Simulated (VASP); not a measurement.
Here is a VASP 6.6.1 calculation.

The input INCAR:

```
SYSTEM = SnSe2
PREC     = Accurate       ! precision mode
ENCUT    = 500            ! plane-wave cutoff, eV
EDIFF    = 1E-6           ! SCF threshold, eV
ISMEAR   = 0              ! smearing method
SIGMA    = 0.01           ! smearing width, eV
LREAL    = .FALSE.        ! projectors in reciprocal space
LASPH    = .TRUE.         ! aspherical terms in the spheres
NELM     = 120            ! most SCF steps
ALGO     = Normal         ! electronic algorithm
ISIF     = 2              ! what is computed and relaxed
LWAVE    = .FALSE.        ! write WAVECAR
LCHARG   = .FALSE.        ! write CHGCAR
NBANDS   = 20             ! bands
GGA_COMPAT= .FALSE.
```

Contents of KPOINTS:

```
Automatic mesh
0
G
  3 3 2
  0 0 0
```

Contents of POSCAR:

```
SnSe2
1.0
    3.8251638350      0.0000000000      0.0000000000
   -1.9125819175      3.3126890547      0.0000000000
    0.0000000000      0.0000000000      6.2270561801
Sn Se
1 2
Direct
    0.0000000000      0.0000000000      0.0000000000
    0.3333333333      0.6666666667      0.2530760414
    0.6666666667      0.3333333333      0.7469239586
```

Potentials or basis: VASP PAW LDA potentials, release 64 (Sn_d, Se).

The run is started by

```bash
$ cat potpaw_LDA.64/Sn_d/POTCAR potpaw_LDA.64/Se/POTCAR > POTCAR
$ mpirun -np 1 vasp_std > vasp.out
```

Estimate the largest force.

0.098 eV/Å.

Estimate the pressure.

-0.2 GPa.

Estimate the band gap on the k mesh.

0.90 eV (least direct gap 0.90 eV).

Forces in eV/Å, atoms in the order of the input:
```
Sn   0.000  0.000  0.000
Se   0.000  0.000 -0.098
Se   0.000  0.000  0.098
```

Caveat: the k points lie up to 0.63 Å⁻¹ apart; spin-orbit coupling is left out, which moves the levels of the heavy elements. A k mesh can miss the band edges.

The LDA single point behind this (3 atoms in its input) took 6.9 s of wall time on one MPI rank of Intel Xeon (Emerald Rapids). The host was shared, so the time is rough.
